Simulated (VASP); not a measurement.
Set up this calculation in VASP 6.6.1, as the native input.

```yaml
Task: single point
Functional: r2SCAN
Potentials_or_basis: VASP PAW PBE potentials, release 64 (Co)
Cutoff: 660 eV
k_mesh: 12 × 12 × 7
Occupations: fermi-dirac, width 0.1 eV
Spin: no spin polarisation
Dipole_correction: no
Further_INCAR_settings: ALGO = Normal; EDIFF = 1e-06; NBANDS = 16
```

Crystal: Co.

```xyz
2
Lattice="2.4271 0.0000 0.0000 -1.2136 2.1020 0.0000 0.0000 0.0000 3.9126" Properties=species:S:1:pos:R:3 pbc="T T T"
Co    0.0000    1.4013    0.9782
Co    1.2136    0.7007    2.9345
```

These files were run (other wordings do the same):

POSCAR

```
Co
1.0
    2.4271453599      0.0000000000      0.0000000000
   -1.2135726799      2.1019695403      0.0000000000
    0.0000000000      0.0000000000      3.9126468420
Co
2
Direct
    0.3333333333      0.6666666667      0.2500000000
    0.6666666667      0.3333333333      0.7500000000
```

INCAR.step1

```
SYSTEM = Co
PREC     = Accurate       ! precision mode
ENCUT    = 660            ! plane-wave cutoff, eV
ISMEAR   = -1             ! smearing method
SIGMA    = 0.1            ! smearing width, eV
LREAL    = .FALSE.        ! projectors in reciprocal space
LASPH    = .TRUE.         ! aspherical terms in the spheres
NELM     = 120            ! most SCF steps
NBANDS   = 16             ! bands
GGA      = PE             ! functional
ALGO     = Normal         ! electronic algorithm
EDIFF    = 1E-5           ! SCF threshold, eV
LWAVE    = .TRUE.         ! write WAVECAR
LCHARG   = .FALSE.        ! write CHGCAR
GGA_COMPAT= .FALSE.
```

INCAR.step2

```
SYSTEM = Co
PREC     = Accurate       ! precision mode
ENCUT    = 660            ! plane-wave cutoff, eV
EDIFF    = 1E-6           ! SCF threshold, eV
ISMEAR   = -1             ! smearing method
SIGMA    = 0.1            ! smearing width, eV
LREAL    = .FALSE.        ! projectors in reciprocal space
LASPH    = .TRUE.         ! aspherical terms in the spheres
NELM     = 120            ! most SCF steps
ALGO     = Normal         ! electronic algorithm
ISIF     = 2              ! what is computed and relaxed
LWAVE    = .FALSE.        ! write WAVECAR
LCHARG   = .TRUE.         ! write CHGCAR
METAGGA  = R2SCAN         ! meta-GGA
LMIXTAU  = .TRUE.       
LELF     = .TRUE.         ! ELF
LVHAR    = .TRUE.       
NBANDS   = 16             ! bands
ISTART   = 1            
GGA_COMPAT= .FALSE.
```

KPOINTS

```
regular mesh
0
G
  12 12 7
  0 0 0
```

Potentials or basis: VASP PAW PBE potentials, release 64 (Co).

Launch:

```console
$ cat potpaw_PBE.64/Co/POTCAR > POTCAR
$ cp INCAR.step1 INCAR
$ mpirun -np 1 vasp_std > vasp.out
$ cp INCAR.step2 INCAR
$ mpirun -np 1 vasp_std > vasp.out
```

It gave:

```yaml
Pressure: 0.1 GPa
Band_gap_on_the_k_mesh: zero (bands 9 and 10 overlap by 1.63 eV)
```

Caveat: the PAW data sets were made with another functional, which shifts forces and pressure a little; the run has no spin polarisation.

It took 110 s on 1 thread of Intel Xeon 8481C (shared host), peak memory 0.17 GiB.
